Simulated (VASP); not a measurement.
# Si (Fd-3m) in VASP: single point with PBE

Aim: the single point of Si with PBE.

Program: VASP 6.6.1. These are calculated values, not measurements. Logs are shortened: lines on timing, memory, paths and dates and some standing lists are left out, and cuts for length are marked.

## Step 1: The cell of the first run

The structure is cubic, space group Fd-3m (No. 227). The conventional cell has a = 5.444 Å, b = 5.444 Å, c = 5.444 Å, α = 90.00°, β = 90.00°, γ = 90.00°. Within 3.1 Å of Si (site symmetry -43m) lie 4 Si at 2.36 Å.

## Step 2: Single point, PBE

The input, INCAR:

```
PREC = Accurate
ENCUT = 500
EDIFF = 1E-6
ISMEAR = 0
SIGMA = 0.01
LREAL = F
LASPH = T
NELM = 120
ALGO = Normal
ISIF = 2
LWAVE = F
LCHARG = F
GGA = PE
NBANDS = 11
GGA_COMPAT = F
```

The input, KPOINTS:

```
Automatic mesh
0
Gamma
  4 4 4
```

The input, POSCAR:

```
Si
1.0
    0.0000000000      2.7221188733      2.7221188733
    2.7221188733      0.0000000000      2.7221188733
    2.7221188733      2.7221188733      0.0000000000
Si
2
Direct
    0.0000000000      0.0000000000      0.0000000000
    0.2500000000      0.2500000000      0.2500000000
```

Potentials or basis: VASP PAW PBE potentials, release 64 (Si).

Run with:

```sh
cat potpaw_PBE.64/Si/POTCAR > POTCAR
mpirun -np 1 vasp_std > vasp.out
```

OUTCAR:

```text
PREC = Accurate
   ENCUT = 500
   EDIFF = 1E-6
   ISMEAR = 0
   LREAL = F
   LASPH = T
   NELM = 120
   ISIF = 2
   GGA = PE

 ion  position               nearest neighbor table
   1  0.000  0.000  0.000-   2 2.36   2 2.36   2 2.36   2 2.36
   2  0.250  0.250  0.250-   1 2.36   1 2.36   1 2.36   1 2.36

  LATTYP: Found a face centered cubic cell.
 ALAT       =     5.4442377466

  Lattice vectors:

 A1 = (   0.0000000000,   2.7221188733,   2.7221188733)
 A2 = (   2.7221188733,   0.0000000000,   2.7221188733)
 A3 = (   2.7221188733,   2.7221188733,   0.0000000000)

Analysis of symmetry for initial positions (statically):
=====================================================================
 Subroutine PRICEL returns:
 Original cell was already a primitive cell.

 Routine SETGRP: Setting up the symmetry group for a
 face centered cubic supercell.

 Subroutine GETGRP returns: Found 48 space group operations
 (whereof 24 operations were pure point group operations)
 out of a pool of 48 trial point group operations.

The static configuration has the point symmetry T_d .
 The point group associated with its full space group is O_h .

Analysis of symmetry for dynamics (positions and initial velocities):
=====================================================================
 Subroutine PRICEL returns:
 Original cell was already a primitive cell.

 Routine SETGRP: Setting up the symmetry group for a
 face centered cubic supercell.

 Subroutine GETGRP returns: Found 48 space group operations
 (whereof 24 operations were pure point group operations)
 out of a pool of 48 trial point group operations.

The dynamic configuration has the point symmetry T_d .
 The point group associated with its full space group is O_h .

 Subroutine INISYM returns: Found 48 space group operations
 (whereof 24 operations are pure point group operations),
 and found     1 'primitive' translations

----------------------------------------------------------------------------------------

                                     Primitive cell

  volume of cell :      40.3414

  direct lattice vectors                    reciprocal lattice vectors
     0.000000000  2.722118873  2.722118873    -0.183680443  0.183680443  0.183680443
     2.722118873  0.000000000  2.722118873     0.183680443 -0.183680443  0.183680443
     2.722118873  2.722118873  0.000000000     0.183680443  0.183680443 -0.183680443

  length of vectors
     3.849657429  3.849657429  3.849657429     0.318143859  0.318143859  0.318143859

  position of ions in fractional coordinates (direct lattice)
     0.000000000  0.000000000  0.000000000
     0.250000000  0.250000000  0.250000000

  ion indices of the primitive-cell ions
   primitive index   ion index
                 1           1
                 2           2

----------------------------------------------------------------------------------------

 KPOINTS: Automatic mesh

Automatic generation of k-mesh.
 Grid dimensions read from file:
 generate k-points for:    4    4    4

 Generating k-lattice:

  Cartesian coordinates                     Fractional coordinates (reciprocal lattice)
    -0.045920111  0.045920111  0.045920111     0.250000000  0.000000000  0.000000000
     0.045920111 -0.045920111  0.045920111     0.000000000  0.250000000  0.000000000
     0.045920111  0.045920111 -0.045920111     0.000000000  0.000000000  0.250000000

  Length of vectors
     0.079535965  0.079535965  0.079535965

  Shift w.r.t. Gamma in fractional coordinates (k-lattice)
     0.000000000  0.000000000  0.000000000

 Subroutine IBZKPT returns following result:
 ===========================================

 Found      8 irreducible k-points:

 Following reciprocal coordinates:
            Coordinates               Weight
  0.000000  0.000000  0.000000      1.000000
  0.250000  0.000000  0.000000      8.000000
  0.500000  0.000000  0.000000      4.000000
  0.250000  0.250000  0.000000      6.000000
  0.500000  0.250000  0.000000     24.000000
 -0.250000  0.250000  0.000000     12.000000
  0.500000  0.500000  0.000000      3.000000
 -0.250000  0.500000  0.250000      6.000000
   k-points           NKPTS =      8   k-points in BZ     NKDIM =      8   number of bands    NBANDS=     11
   number of dos      NEDOS =    301   number of ions     NIONS =      2
   total plane-waves  NPLWV =  21952
   dimension x,y,z NGX =    28 NGY =   28 NGZ =   28
   dimension x,y,z NGXF=    56 NGYF=   56 NGZF=   56
   ions per type =               2
   NGX,Y,Z   is equivalent  to a cutoff of  12.09, 12.09, 12.09 a.u.
   NGXF,Y,Z  is equivalent  to a cutoff of  24.18, 24.18, 24.18 a.u.
 SYSTEM =  unknown system
   PREC   = accura    normal or accurate (medium, high low for compatibility)
   ISTART =      0    job   : 0-new  1-cont  2-samecut
   ICHARG =      2    charge: 1-file 2-atom 10-const
   ISPIN  =      1    spin polarized calculation?
   LNONCOLLINEAR =      F non collinear calculations
   LSORBIT =      F    spin-orbit coupling
   LASPH  =      T    aspherical Exc in radial PAW
   ENCUT  =  500.0 eV  36.75 Ry    6.06 a.u.   7.02  7.02  7.02*2*pi/ulx,y,z
   NELM   =    120;   NELMIN=  2; NELMDL= -5     # of ELM steps
   EDIFF  = 0.1E-05   stopping-criterion for ELM
   LREAL  =      F    real-space projection
   EDIFFG = 0.1E-04   stopping-criterion for IOM
   NSW    =      0    number of steps for IOM
   IBRION =     -1    ionic relax: 0-MD 1-quasi-New 2-CG
   NFREE  =      0    steps in history (QN), initial steepest desc. (CG)
   ISIF   =      2    stress and relaxation
   ISYM   =      2    0-nonsym 1-usesym 2-fastsym
   POTIM  = 0.5000    time-step for ionic-motion
   TEBEG  =    0.0;   TEEND  =   0.0 temperature during run
   PSTRESS=    0.0 pullay stress
   NELECT =       8.0000    total number of electrons
   NUPDOWN=      -1.0000    fix difference up-down
   EMIN   =  10.00;   EMAX   =-10.00  energy-range for DOS
   EFERMI =   0.00;   METHOD = LEGACY
   ISMEAR =     0;   SIGMA  =   0.01  broadening in eV -4-tet -1-fermi 0-gaus
   EFERMI_NEDOS =   21; number of points for ismear=-14 and -15
   IALGO  =     38    algorithm
   IMIX   =      4    mixing-type and parameters
     AMIX     =   0.40;   BMIX     =  1.00
     AMIX_MAG =   1.60;   BMIX_MAG =  1.00
  volume/ion in A,a.u.               =      20.17       136.12
  Fermi-wavevector in a.u.,A,eV,Ry     =   0.954672  1.804069 12.400344  0.911400
  Thomas-Fermi vector in A             =   2.083440
   LORBIT       =      0    0 simple, 1 ext, 2 COOP (PROOUT), +10 PAW based schemes
   GGA     = PE    functional components
   LHFCALC =     F    Hartree Fock is set to
   AEXX    =    0.0000 exact exchange contribution
   IVDW    =     0    specifies the selected vdW correction
   LEPSILON=     F    determine dielectric tensor
   LRPA    =     F    only Hartree local field effects (RPA)
 non-spin polarized calculation
 Gauss-broadening in eV      SIGMA  =   0.01
  energy-cutoff  :      500.00
  volume of cell :       40.34
 maximum number of plane-waves:      1036
   NGX = 13   NGY = 13   NGZ = 13

 number of electron       8.0000000 magnetization

 Free energy of the ion-electron system (eV)
  ---------------------------------------------------
  ext. energy  EPLUGINS =         0.00000000
  ---------------------------------------------------
  free energy    TOTEN  =       -10.66103233 eV

  energy without entropy =      -10.66103233  energy(sigma->0) =      -10.66103233

 E-fermi :   5.8886     XC(G=0):  -9.3534

 val. band max:        5.7943118582   @ k =   0.0000   0.0000   0.0000
 cond. band min:       6.5024801564   @ k =   0.5000   0.5000   0.0000
 fundamental gap:      0.7081682982
 Fermi energy:         5.8886321345

 k-point     1 :       0.0000    0.0000    0.0000
  band No.  band energies     occupation
      1      -6.1203      2.00000
      2       5.7943      2.00000
      3       5.7943      2.00000
      4       5.7943      2.00000
      5       8.3387      0.00000
      6       8.3387      0.00000
      7       8.3387      0.00000
      8       9.0855      0.00000
      9      13.4883      0.00000
     10      13.4883      0.00000
     11      13.7234      0.00000

 k-point     2 :       0.2500    0.0000    0.0000
  band No.  band energies     occupation
      1      -5.3253      2.00000
      2       1.8776      2.00000
      3       5.0370      2.00000
      4       5.0370      2.00000
      5       7.7924      0.00000
      6       9.2788      0.00000
      7       9.2788      0.00000
      8      12.6571      0.00000
      9      12.9653      0.00000
     10      12.9653      0.00000
     11      14.7554      0.00000

 k-point     3 :       0.5000    0.0000    0.0000
  band No.  band energies     occupation
      1      -3.8049      2.00000
      2      -1.1466      2.00000
      3       4.5998      2.00000
      4       4.5998      2.00000
      5       7.3017      0.00000
      6       9.1175      0.00000
      7       9.1175      0.00000
      8      13.5006      0.00000
      9      16.3087      0.00000
     10      16.3087      0.00000
     11      17.0886      0.00000

 k-point     4 :       0.2500    0.2500    0.0000
  band No.  band energies     occupation
      1      -5.0445      2.00000
      2       2.2778      2.00000
      3       3.9128      2.00000
      4       3.9128      2.00000
      5       6.9172      0.00000
      6       8.9115      0.00000
      7      11.5186      0.00000
      8      11.5186      0.00000
      9      13.7894      0.00000
     10      14.6912      0.00000
     11      17.1829      0.00000

 k-point     5 :       0.5000    0.2500    0.0000
  band No.  band energies     occupation
      1      -3.4190      2.00000
      2      -0.5702      2.00000
      3       2.2769      2.00000
      4       3.5992      2.00000
      5       7.3063      0.00000
      6      10.2242      0.00000
      7      11.4986      0.00000
      8      11.6832      0.00000
      9      15.9564      0.00000
     10      16.2903      0.00000
     11      17.9000      0.00000

 k-point     6 :      -0.2500    0.2500    0.0000
  band No.  band energies     occupation
      1      -4.0889      2.00000
      2       0.3267      2.00000
      3       2.0614      2.00000
      4       4.4716      2.00000
      5       8.2255      0.00000
      6      10.5537      0.00000
      7      10.9058      0.00000
      8      11.8965      0.00000
      9      12.2228      0.00000
     10      15.3819      0.00000
     11      18.3615      0.00000

 k-point     7 :       0.5000    0.5000    0.0000
  band No.  band energies     occupation
      1      -1.9998      2.00000
      2      -1.9998      2.00000
      3       2.9554      2.00000
      4       2.9554      2.00000
      5       6.5025      0.00000
      6       6.5025      0.00000
      7      15.8379      0.00000
      8      15.8379      0.00000
      9      16.7376      0.00000
     10      16.7376      0.00000
     11      18.2683      0.00000

 k-point     8 :      -0.2500    0.5000    0.2500
  band No.  band energies     occupation
      1      -1.8383      2.00000
      2      -1.8383      2.00000
      3       1.9634      2.00000
      4       1.9634      2.00000
      5      10.0523      0.00000
      6      10.0523      0.00000
      7      10.7594      0.00000
      8      10.7594      0.00000
      9      16.3231      0.00000
     10      16.3231      0.00000
     11      18.7644      0.00000

------------------------ aborting loop because EDIFF is reached ----------------------------------------

  FORCE on cell =-STRESS in cart. coord.  units (eV):
  Direction    XX          YY          ZZ          XY          YZ          ZX
  --------------------------------------------------------------------------------------
  -------------------------------------------------------------------------------------
  Total        0.4650734      0.4650734      0.4650734     -0.0000000      0.0000000      0.0000000
  in kB       18.4705921     18.4705921     18.4705921     -0.0000000      0.0000000      0.0000000
  external PRESSURE =      18.4705921 kB  Pullay stress =       0.0000000 kB

 VOLUME and BASIS-vectors are now :
 -----------------------------------------------------------------------------
  energy-cutoff  :      500.00
  volume of cell :       40.34
      direct lattice vectors                 reciprocal lattice vectors
     0.000000000  2.722118873  2.722118873    -0.183680443  0.183680443  0.183680443
     2.722118873  0.000000000  2.722118873     0.183680443 -0.183680443  0.183680443
     2.722118873  2.722118873  0.000000000     0.183680443  0.183680443 -0.183680443

 POSITION                                       TOTAL-FORCE (eV/Angst)
 -----------------------------------------------------------------------------------
      0.00000      0.00000      0.00000         0.000000      0.000000      0.000000
      1.36106      1.36106      1.36106        -0.000000     -0.000000     -0.000000
 -----------------------------------------------------------------------------------
    total drift:                                0.000000      0.000000     -0.000000

  FREE ENERGIE OF THE ION-ELECTRON SYSTEM (eV)
  ---------------------------------------------------
  free  energy   TOTEN  =       -10.6610323284 eV

  energy  without entropy=      -10.6610323284  energy(sigma->0) =      -10.66103233
```

Wall time 6 s (1 thread of Intel Xeon 8259CL, shared host); peak memory 0.14 GiB.

Results:

```yaml
Free_energy: -10.6610 eV
Pressure: 1.8 GPa
Band_gap_on_the_k_mesh: 0.71 eV (least direct gap 2.54 eV)
```

Caveat: the k points lie up to 0.50 Å⁻¹ apart. A k mesh can miss the band edges.
